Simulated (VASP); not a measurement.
# B17P15 (a cell with a defect) in VASP: notebook

The runs below take B17P15 (a cell with a defect) through single point, with PBE, LDA.

Everything below comes from runs of VASP 6.6.1. Logs are shortened: lines on timing, memory, paths and dates and some standing lists are left out, and cuts for length are marked.

## Step 1: The cell of the first run

The cell holds a defect, 32 atoms: a = 7.878 Å, b = 7.878 Å, c = 7.878 Å, α = 109.47°, β = 109.47°, γ = 109.47°.

## Step 2: Single point, PBE

File INCAR:

```
SYSTEM = B17P15
PREC = Accurate
ENCUT = 420
EDIFF = 1E-6
ISMEAR = -1
SIGMA = 0.01
LREAL = Auto
LASPH = .TRUE.
NELM = 120
ALGO = Normal
ISIF = 2
LWAVE = .FALSE.
LCHARG = .FALSE.
GGA = PE
NBANDS = 85
GGA_COMPAT = .FALSE.
```

File KPOINTS:

```
Automatic mesh
0
G
  1 1 1
  0 0 0
```

File POSCAR:

```
B17P15
1.0
   -4.5480984036      4.5480984036     -4.5480984036
    4.5480984036      4.5480984036      4.5480984036
    4.5480984036     -4.5480984036     -4.5480984036
B P
17 15
Direct
   -0.0020747620     -0.0036731886     -0.0019845509
    0.0002709749      0.2502662167      0.7525637348
    0.0002616892      0.5009911734      0.5018484268
   -0.0020761198      0.7464404153      0.2479105404
    0.2518827940     -0.0013286489      0.7525685410
    0.2151430785      0.2135521375      0.4651172055
    0.2518773540      0.5009907115      0.2502397290
    0.2497957234      0.7479280036     -0.0004865716
    0.5025977478     -0.0013201846      0.5018702314
    0.5025918628      0.2502693808      0.2502545655
    0.5010250456      0.4994172113     -0.0144903123
    0.5010082758      0.7339400972      0.7509975981
    0.7480313738     -0.0036749433      0.2479076844
    0.7495353290      0.2482036896     -0.0004810778
    0.7355412655      0.4994203735      0.7510050437
    0.7495348369      0.7479387933      0.4997791351
    0.5522171995      0.5506262562      0.8021958321
    0.0008543702     -0.0007566863      0.7495563823
   -0.0001257631      0.2523561090      0.5039300181
    0.0008577511      0.4979813168      0.2508292947
   -0.0007727202      0.7479137721     -0.0005043307
    0.2539559108     -0.0017182252      0.5039353882
    0.2539581849      0.2523570359      0.2498509291
    0.2543952866      0.5000807909     -0.0007926188
    0.2543801844      0.7476380348      0.7516695126
    0.4995720532     -0.0007588677      0.2508359689
    0.5016910340      0.2527923389     -0.0007746649
    0.5016845396      0.7476420253      0.5043717318
    0.7495145997     -0.0023669276     -0.0005002292
    0.7492548102      0.2527998813      0.7516818924
    0.7492364444      0.5000939092      0.5043745223
    0.7495034913      0.7479081706      0.2492030983
```

Potentials or basis: VASP PAW PBE potentials, release 64 (B, P).

On the command line:

```
$ cat potpaw_PBE.64/B/POTCAR potpaw_PBE.64/P/POTCAR > POTCAR
$ mpirun -np 1 vasp_gam > vasp.out
```

OUTCAR:

```text
SYSTEM = B17P15
   PREC = Accurate
   ENCUT = 420
   EDIFF = 1E-6
   ISMEAR = -1
   LREAL = Auto
   LASPH = .TRUE.
   NELM = 120
   ISIF = 2
   GGA = PE

 ion  position               nearest neighbor table
   1  0.998  0.996  0.998-  21 1.96  29 1.96  18 1.97  23 2.01
   2  0.000  0.250  0.753-  19 1.96  18 1.97  24 1.97  30 1.98
   3  0.000  0.501  0.502-  19 1.96  20 1.97  25 1.97  31 1.98
   4  0.998  0.746  0.248-  32 1.96  21 1.96  20 1.97  22 2.01
   5  0.252  0.999  0.753-  22 1.96  18 1.97  27 1.97  25 1.98
   6  0.215  0.214  0.465-  23 1.92  19 1.92  22 1.92
   7  0.252  0.501  0.250-  23 1.96  20 1.97  28 1.97  24 1.98
   8  0.250  0.748  1.000-  25 1.96  24 1.96  21 1.97  26 1.98
   9  0.503  0.999  0.502-  22 1.96  26 1.97  30 1.97  28 1.98
  10  0.503  0.250  0.250-  23 1.96  26 1.97  31 1.97  27 1.98
  11  0.501  0.499  0.986-  17 1.75  24 1.98  27 1.98  32 2.00
  12  0.501  0.734  0.751-  17 1.75  25 1.98  28 1.98  29 2.00
  13  0.748  0.996  0.248-  29 1.96  32 1.96  26 1.97  19 2.01
  14  0.750  0.248  1.000-  30 1.96  27 1.96  29 1.97  20 1.98
  15  0.736  0.499  0.751-  17 1.75  30 1.98  31 1.98  21 2.00
  16  0.750  0.748  0.500-  31 1.96  28 1.96  32 1.97  18 1.98
  17  0.552  0.551  0.802-  11 1.75  12 1.75  15 1.75
  18  0.001  0.999  0.750-   2 1.97   5 1.97   1 1.97  16 1.98
  19  1.000  0.252  0.504-   6 1.92   2 1.96   3 1.96  13 2.01
  20  0.001  0.498  0.251-   7 1.97   3 1.97   4 1.97  14 1.98
  21  0.999  0.748  0.999-   4 1.96   1 1.96   8 1.97  15 2.00
  22  0.254  0.998  0.504-   6 1.92   5 1.96   9 1.96   4 2.01
  23  0.254  0.252  0.250-   6 1.92  10 1.96   7 1.96   1 2.01
  24  0.254  0.500  0.999-   8 1.96   2 1.97   7 1.98  11 1.98
  25  0.254  0.748  0.752-   8 1.96   3 1.97   5 1.98  12 1.98
  26  0.500  0.999  0.251-   9 1.97  10 1.97  13 1.97   8 1.98
  27  0.502  0.253  0.999-  14 1.96   5 1.97  10 1.98  11 1.98
  28  0.502  0.748  0.504-  16 1.96   7 1.97   9 1.98  12 1.98
  29  0.750  0.998  0.999-  13 1.96   1 1.96  14 1.97  12 2.00
  30  0.749  0.253  0.752-  14 1.96   9 1.97   2 1.98  15 1.98
  31  0.749  0.500  0.504-  16 1.96  10 1.97   3 1.98  15 1.98
  32  0.750  0.748  0.249-  13 1.96   4 1.96  16 1.97  11 2.00

  LATTYP: Found a body centered cubic cell.
 ALAT       =     9.0961968072

  Lattice vectors:

 A1 = (  -4.5480984036,   4.5480984036,  -4.5480984036)
 A2 = (   4.5480984036,   4.5480984036,   4.5480984036)
 A3 = (   4.5480984036,  -4.5480984036,  -4.5480984036)

Analysis of symmetry for initial positions (statically):
=====================================================================
 Subroutine PRICEL returns:
 Original cell was already a primitive cell.

 Routine SETGRP: Setting up the symmetry group for a
 body centered cubic supercell.

 Subroutine GETGRP returns: Found  1 space group operations
 (whereof  1 operations were pure point group operations)
 out of a pool of 48 trial point group operations.

The static configuration has the point symmetry C_1 .

Analysis of symmetry for dynamics (positions and initial velocities):
=====================================================================
 Subroutine PRICEL returns:
 Original cell was already a primitive cell.

 Routine SETGRP: Setting up the symmetry group for a
 body centered cubic supercell.

 Subroutine GETGRP returns: Found  1 space group operations
 (whereof  1 operations were pure point group operations)
 out of a pool of 48 trial point group operations.

The dynamic configuration has the point symmetry C_1 .

 Subroutine INISYM returns: Found  1 space group operations
 (whereof  1 operations are pure point group operations),
 and found     1 'primitive' translations

----------------------------------------------------------------------------------------

                                     Primitive cell

  volume of cell :     376.3133

  direct lattice vectors                    reciprocal lattice vectors
    -4.548098404  4.548098404 -4.548098404     0.000000000  0.109936056 -0.109936056
     4.548098404  4.548098404  4.548098404     0.109936056  0.109936056  0.000000000
     4.548098404 -4.548098404 -4.548098404     0.109936056  0.000000000 -0.109936056

  length of vectors
     7.877537513  7.877537513  7.877537513     0.155473061  0.155473061  0.155473061

  position of ions in fractional coordinates (direct lattice)
     0.997925238  0.996326811  0.998015449
     0.000270975  0.250266217  0.752563735
     0.000261689  0.500991173  0.501848427
     0.997923880  0.746440415  0.247910540
     0.251882794  0.998671351  0.752568541
     0.215143078  0.213552138  0.465117206
[... 24 lines left out ...]
     0.749236444  0.500093909  0.504374522
     0.749503491  0.747908171  0.249203098

  ion indices of the primitive-cell ions
   primitive index   ion index
                 1           1
                 2           2
                 3           3
                 4           4
                 5           5
[... 41 lines left out ...]
   NGXF,Y,Z  is equivalent  to a cutoff of  22.79, 22.79, 22.79 a.u.
 SYSTEM =  B17P15
   PREC   = accura    normal or accurate (medium, high low for compatibility)
   ISTART =      0    job   : 0-new  1-cont  2-samecut
   ICHARG =      2    charge: 1-file 2-atom 10-const
   ISPIN  =      1    spin polarized calculation?
   LNONCOLLINEAR =      F non collinear calculations
   LSORBIT =      F    spin-orbit coupling
   LASPH  =      T    aspherical Exc in radial PAW
   ENCUT  =  420.0 eV  30.87 Ry    5.56 a.u.  13.16 13.16 13.16*2*pi/ulx,y,z
   NELM   =    120;   NELMIN=  2; NELMDL= -5     # of ELM steps
   EDIFF  = 0.1E-05   stopping-criterion for ELM
   LREAL  =      T    real-space projection
   EDIFFG = 0.1E-04   stopping-criterion for IOM
   NSW    =      0    number of steps for IOM
   IBRION =     -1    ionic relax: 0-MD 1-quasi-New 2-CG
   NFREE  =      0    steps in history (QN), initial steepest desc. (CG)
   ISIF   =      2    stress and relaxation
   ISYM   =      2    0-nonsym 1-usesym 2-fastsym
   POTIM  = 0.5000    time-step for ionic-motion
   TEBEG  =    0.0;   TEEND  =   0.0 temperature during run
   PSTRESS=    0.0 pullay stress
   NELECT =     126.0000    total number of electrons
   NUPDOWN=      -1.0000    fix difference up-down
   EMIN   =  10.00;   EMAX   =-10.00  energy-range for DOS
   EFERMI =   0.00;   METHOD = LEGACY
   ISMEAR =    -1;   SIGMA  =   0.01  broadening in eV -4-tet -1-fermi 0-gaus
   EFERMI_NEDOS =   21; number of points for ismear=-14 and -15
   IALGO  =     38    algorithm
   IMIX   =      4    mixing-type and parameters
     AMIX     =   0.40;   BMIX     =  1.00
     AMIX_MAG =   1.60;   BMIX_MAG =  1.00
  volume/ion in A,a.u.               =      11.76        79.36
  Fermi-wavevector in a.u.,A,eV,Ry     =   1.136794  2.148229 17.582822  1.292301
  Thomas-Fermi vector in A             =   2.273499
   LORBIT       =      0    0 simple, 1 ext, 2 COOP (PROOUT), +10 PAW based schemes
   GGA     = PE    functional components
   LHFCALC =     F    Hartree Fock is set to
   AEXX    =    0.0000 exact exchange contribution
   IVDW    =     0    specifies the selected vdW correction
   LEPSILON=     F    determine dielectric tensor
   LRPA    =     F    only Hartree local field effects (RPA)
 non-spin polarized calculation
  energy-cutoff  :      420.00
  volume of cell :      376.31
 maximum number of plane-waves:      3698
 NGX is ok and might be reduce to    54
   NGX = 27   NGY = 27   NGZ = 27

 number of electron     125.9999997 magnetization

 Free energy of the ion-electron system (eV)
  ---------------------------------------------------
  ext. energy  EPLUGINS =         0.00000000
  ---------------------------------------------------
  free energy    TOTEN  =      -201.11711770 eV

  energy without entropy =     -201.11711770  energy(sigma->0) =     -201.11711770

 E-fermi :   7.4446     XC(G=0): -10.7857

 val. band max:        7.1779604403   @ k =   0.0000   0.0000   0.0000
 cond. band min:       8.0771217722   @ k =   0.0000   0.0000   0.0000
 fundamental gap:      0.8991613318
 Fermi energy:         7.4446277829

 k-point     1 :       0.0000    0.0000    0.0000
  band No.  band energies     occupation
      1      -8.2543      2.00000
      2      -5.6703      2.00000
      3      -5.6702      2.00000
      4      -5.6106      2.00000
      5      -5.6106      2.00000
      6      -5.6061      2.00000
[... 67 lines left out ...]
     74      10.6020      0.00000
     75      10.8564      0.00000
 [bands above 75 left out]

------------------------ aborting loop because EDIFF is reached ----------------------------------------

  FORCE on cell =-STRESS in cart. coord.  units (eV):
  Direction    XX          YY          ZZ          XY          YZ          ZX
  --------------------------------------------------------------------------------------
  -------------------------------------------------------------------------------------
  Total       -0.8135907     -0.8144806     -0.8145046      0.0191283     -0.0197530     -0.0168888
  in kB       -3.4639135     -3.4677022     -3.4678042      0.0814401     -0.0840997     -0.0719051
  external PRESSURE =      -3.4664733 kB  Pullay stress =       0.0000000 kB

 VOLUME and BASIS-vectors are now :
 -----------------------------------------------------------------------------
  energy-cutoff  :      420.00
  volume of cell :      376.31
      direct lattice vectors                 reciprocal lattice vectors
    -4.548098404  4.548098404 -4.548098404     0.000000000  0.109936056 -0.109936056
     4.548098404  4.548098404  4.548098404     0.109936056  0.109936056  0.000000000
     4.548098404 -4.548098404 -4.548098404     0.109936056  0.000000000 -0.109936056

 POSITION                                       TOTAL-FORCE (eV/Angst)
 -----------------------------------------------------------------------------------
      4.53180      4.53098     -4.54634        -0.172700     -0.297502      0.172777
      4.55974     -2.28327     -2.28573        -0.180300     -0.153070      0.201166
      4.55982     -0.00271     -0.00509        -0.179775     -0.201617      0.152519
     -0.01625      6.80602     -2.27129        -0.172998     -0.172826      0.297627
      6.81922      2.26489     -0.02629        -0.200519     -0.154201      0.181162
      2.10816     -0.16565     -2.12263         0.243741      0.243112     -0.244557
[... 24 lines left out ...]
      1.16082      3.38813     -3.42707         0.217973      0.156346     -0.117736
      1.12614      5.67698     -1.14066         0.166035      0.335442     -0.167458
 -----------------------------------------------------------------------------------
    total drift:                               -0.001545      0.001648     -0.001702

  FREE ENERGIE OF THE ION-ELECTRON SYSTEM (eV)
  ---------------------------------------------------
  free  energy   TOTEN  =      -201.1171177042 eV

  energy  without entropy=     -201.1171177042  energy(sigma->0) =     -201.11711770
```

Run time: 46 s. Hardware: 1 thread of Intel Xeon (Emerald Rapids), shared host; peak memory 0.36 GiB.

Results:

| Property | Result |
| --- | --- |
| Free energy | -201.1171 eV |
| Pressure | -0.3 GPa |
| Largest force | 0.498 eV/Å |
| Band gap on the k mesh | 0.90 eV |

Forces on the atoms (eV/Å):
```
B   -0.173 -0.298  0.173
B   -0.180 -0.153  0.201
B   -0.180 -0.202  0.153
B   -0.173 -0.173  0.298
B   -0.201 -0.154  0.181
B    0.244  0.243 -0.245
B   -0.201 -0.180  0.153
B   -0.194 -0.118  0.119
B   -0.154 -0.202  0.181
B   -0.153 -0.180  0.202
B   -0.190 -0.041  0.192
B   -0.192 -0.191  0.040
B   -0.298 -0.173  0.173
B   -0.119 -0.118  0.194
B   -0.041 -0.190  0.192
B   -0.119 -0.195  0.119
B   -0.208 -0.208  0.207
P    0.090  0.196 -0.089
P   -0.160  0.333 -0.333
P    0.091  0.088 -0.195
P    0.336  0.167 -0.167
P    0.333  0.334  0.161
P    0.333 -0.160 -0.333
P    0.157  0.218 -0.116
P    0.155  0.117 -0.218
P    0.196  0.090 -0.090
P    0.116  0.219 -0.156
P    0.116  0.157 -0.219
P    0.166  0.167 -0.336
P    0.218  0.116 -0.156
P    0.218  0.156 -0.118
P    0.166  0.335 -0.167
```

Levels at points of the mesh, in eV from the valence-band top:
```tsv
k point	band 60	band 61	band 62	band 63	band 64	band 65	band 66	band 67
(0.00, 0.00, 0.00)	-1.36	-0.94	0.00	0.00	0.90	1.15	1.37	1.37
```

Caveat: the k points lie up to 0.98 Å⁻¹ apart, too coarse for converged energies, forces and pressures.

## Step 3: Single point, LDA

File INCAR:

```
SYSTEM = B17P15
PREC = Accurate ; ENCUT = 420
EDIFF = 1E-6 ; ISMEAR = -1
SIGMA = 0.01 ; LREAL = Auto
LASPH = .True. ; NELM = 120
ALGO = Normal ; ISIF = 2
LWAVE = .False. ; LCHARG = .False.
GGA = CA ; NBANDS = 85
GGA_COMPAT = .False.
```

File KPOINTS:

```
Automatic mesh
0
Gamma
  1 1 1
  0.25 0.25 0.25
```

POSCAR is that of step 2.

Potentials or basis: VASP PAW LDA potentials, release 64 (B, P).

On the command line:

```
$ cat potpaw_LDA.64/B/POTCAR potpaw_LDA.64/P/POTCAR > POTCAR
$ mpirun -np 1 vasp_std > vasp.out
```

Run time: 82 s. Hardware: 1 thread of Intel Xeon (Emerald Rapids), shared host; peak memory 0.29 GiB.

Results (log left out):

| Quantity | Value |
| --- | --- |
| Free energy | -225.9087 eV |
| Pressure | -7.4 GPa |
| Largest force | 0.056 eV/Å |
| Band gap on the k mesh | 1.04 eV |

Forces on the atoms (eV/Å):
```
B   -0.012 -0.010  0.012
B   -0.005  0.005  0.004
B   -0.005 -0.004 -0.006
B   -0.012 -0.012  0.010
B   -0.003  0.004  0.006
B   -0.024 -0.024  0.023
B   -0.004 -0.005 -0.005
B   -0.010 -0.001  0.001
B    0.005 -0.004  0.006
B    0.006 -0.005  0.004
B    0.036 -0.027 -0.034
B    0.034  0.035  0.025
B   -0.011 -0.012  0.012
B   -0.001 -0.001  0.010
B   -0.026  0.035 -0.034
B   -0.001 -0.011  0.001
B    0.023  0.023 -0.024
P    0.002  0.002 -0.001
P   -0.010  0.004 -0.003
P    0.003  0.001 -0.002
P    0.028  0.001 -0.001
P    0.004  0.004  0.011
P    0.004 -0.010 -0.004
P    0.008 -0.006  0.013
P    0.006 -0.012  0.005
P    0.002  0.002 -0.002
P   -0.013 -0.005 -0.007
P   -0.013  0.008  0.004
P    0.000  0.002 -0.028
P   -0.005 -0.014 -0.006
P   -0.005  0.007  0.012
P    0.001  0.028 -0.002
```

Levels at points of the mesh, in eV from the valence-band top:
```csv
k point,band 61,band 62,band 63,band 64,band 65,band 66
"(0.25, 0.25, 0.25)",-0.40,0.00,0.00,1.04,2.69,3.05
```

Caveat: the k points lie up to 0.98 Å⁻¹ apart, too coarse for converged energies, forces and pressures.

## Step 4: Single point, PBE, collinear spin

File INCAR:

```
ALGO = Normal
EDIFF = 1E-6
ENCUT = 420
GGA = PE
GGA_COMPAT = False
ISIF = 2
ISMEAR = -1
ISPIN = 2
LASPH = True
LCHARG = False
LORBIT = 11
LREAL = Auto
LWAVE = False
MAGMOM = 0.02 0.02 0.01 0.01 0.02 0.03 0.03 0.02 0.02 0.02 0.07 0.03 0.02 0.01 0.02 0.02 0.06 0.01 0.01 0.01 0.01 0.01 0.02 0.02 0.01 0.01 0.01 0.02 0.01 0.01 0.01 0.01
NBANDS = 89
NELECT = 125.0
NELM = 200
NUPDOWN = 1.0
PREC = Accurate
SIGMA = 0.01
```

File KPOINTS:

```
k-points
0
Gamma
  1 1 1
```

File POSCAR:

```
B17P15
1.0
   -4.5480984036      4.5480984036     -4.5480984036
    4.5480984036      4.5480984036      4.5480984036
    4.5480984036     -4.5480984036     -4.5480984036
B P
17 15
Direct
    0.0006081785      0.0026408580      0.0026493598
    0.0019990791      0.2504280690      0.7507714327
    0.0034644796      0.5010921511      0.5010500857
    0.0012354202      0.7519946289      0.2529027256
    0.2515540892      0.0014392794      0.7511940844
    0.2632012842      0.2627307150      0.5171054448
    0.2524921878      0.5010880238      0.2533089249
    0.2526739298      0.7517492614      0.0014334898
    0.4990688850     -0.0004658350      0.5011005786
    0.4993445262      0.2502836183      0.2503310615
    0.5003819289      0.5010572245     -0.0071434903
    0.5015172982      0.7393962924      0.7554103628
    0.7511837942      0.0007166717      0.2508179023
    0.7503191856      0.2501689856      0.0019931626
    0.7866400934      0.5010922153      0.7516789618
    0.7501460478      0.7518949811      0.5011354581
    0.4453802279      0.5011432790      0.7401006051
    0.0007004599      0.0001942066      0.7513295199
    0.0005233357      0.2516958440      0.5017614493
   -0.0001808635      0.5010789579      0.2494761129
    0.0013768713      0.7553957754      0.0053510916
    0.2512062354      0.0037525414      0.5027402374
    0.2523592913      0.2533161863      0.2546894730
    0.2498809919      0.5010910161     -0.0022707581
    0.2499132234      0.7505050041      0.7511582557
    0.5015992761      0.0019995599      0.2522451748
    0.4994042500      0.2521344399     -0.0030611674
    0.5001455416      0.7488912324      0.5024618733
    0.7485346246     -0.0015666684      0.0000628862
    0.7470668429      0.2467828919      0.7510493109
    0.7473800014      0.5010930704      0.4968993194
    0.7483574274      0.7500360181      0.2458801051
```

Potentials or basis: VASP PAW PBE potentials, release 64 (B, P).

On the command line:

```
$ cat potpaw_PBE.64/B/POTCAR potpaw_PBE.64/P/POTCAR > POTCAR
$ mpirun -np 1 vasp_gam > vasp.out
```

It took 2.6 min on 1 thread of Intel Xeon 8481C, shared host; peak memory 0.48 GiB.

It converged, with:

```
Free energy                                           : -208.3380 eV
Largest force                                         : 0.656 eV/Å
Net moment                                            : 1.00 μB per cell
Site moments                                          : B +0.02, +0.01, +0.03, +0.07, +0.08 (each value once); P +0.01, +0.03, +0.02 (each value once) μB
Valence electrons inside the program's atomic spheres : B 1.93, 1.92, 1.91, 1.86, 1.84, 1.76 (each value once); P 2.56, 2.55, 2.54 (each value once)
```

Forces on the atoms (eV/Å):
```
B    0.035  0.001 -0.230
B    0.000  0.084 -0.230
B    0.022 -0.024 -0.373
B    0.035  0.014 -0.174
B    0.059  0.009 -0.153
B    0.177  0.228 -0.133
B    0.089 -0.089 -0.165
B   -0.085 -0.002 -0.229
B    0.000 -0.038 -0.229
B   -0.037  0.062 -0.110
B   -0.257  0.258  0.363
B   -0.225 -0.174 -0.134
B   -0.010 -0.060 -0.154
B   -0.016 -0.036 -0.173
B    0.371 -0.374  0.258
B   -0.064  0.036 -0.110
B   -0.120  0.114 -0.635
P   -0.072  0.000  0.108
P    0.065  0.062  0.198
P   -0.127  0.130  0.140
P   -0.289 -0.210  0.407
P    0.055  0.049  0.139
P    0.092  0.025  0.122
P   -0.018  0.019  0.106
P   -0.061 -0.065  0.198
P   -0.001  0.074  0.107
P    0.055  0.027  0.235
P   -0.024 -0.092  0.123
P   -0.049 -0.056  0.139
P    0.212  0.292  0.407
P    0.212 -0.211 -0.053
P   -0.025 -0.053  0.236
```

Caveat: the k points lie up to 0.98 Å⁻¹ apart, too coarse for converged energies, forces and pressures; the cell carries a net charge on a neutralising background, which shifts energy and pressure; the cell is charged against a uniform background, so pressure and absolute levels hang on convention; the total moment is fixed, so each spin has its own Fermi level and the state may be an excited one.
